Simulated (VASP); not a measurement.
Here is a VASP 6.6.1 calculation.

INCAR

```
PREC = Accurate
ENCUT = 520
EDIFF = 1E-6
ISMEAR = 0
SIGMA = 0.05
LREAL = False
LASPH = True
NELM = 60
ALGO = Normal
ISIF = 2
LWAVE = False
LCHARG = False
GGA = PE
NBANDS = 30
```

File KPOINTS:

```
Automatic mesh
0
Gamma
  6 6 6
```

File POSCAR:

```
CsPbBr3
1.0
    5.7232500000      0.0000000000      0.0000000000
    0.0000000000      5.7232500000      0.0000000000
    0.0000000000      0.0000000000      6.0167500000
Cs Pb Br
1 1 3
Direct
    0.0000000000      0.0000000000      0.0000000000
    0.5000000000      0.5000000000      0.5000000000
    0.0000000000      0.5000000000      0.5000000000
    0.5000000000      0.0000000000      0.5000000000
    0.5000000000      0.5000000000      0.0000000000
```

Potentials or basis: VASP PAW PBE potentials, release 64 (Cs_sv, Pb_d, Br).

Launch:

```console
$ cat potpaw_PBE.64/Cs_sv/POTCAR potpaw_PBE.64/Pb_d/POTCAR potpaw_PBE.64/Br/POTCAR > POTCAR
$ mpirun -np 1 vasp_std > vasp.out
```

(1) What does it give for the pressure?

(2) Predict the band gap on the k mesh.

Results:

(1) 2.3 GPa.

(2) 1.15 eV.

Caveat: the cell differs from its parent crystal (strain -0.025 along x and y, +0.025 along z); spin-orbit coupling is left out, which moves the levels of the heavy elements.

Cost: the PBE single point behind this (5 atoms in its input) took 2 min (wall time) on one MPI rank of Intel Xeon 6975P-C (Granite Rapids). The host was shared with other jobs.
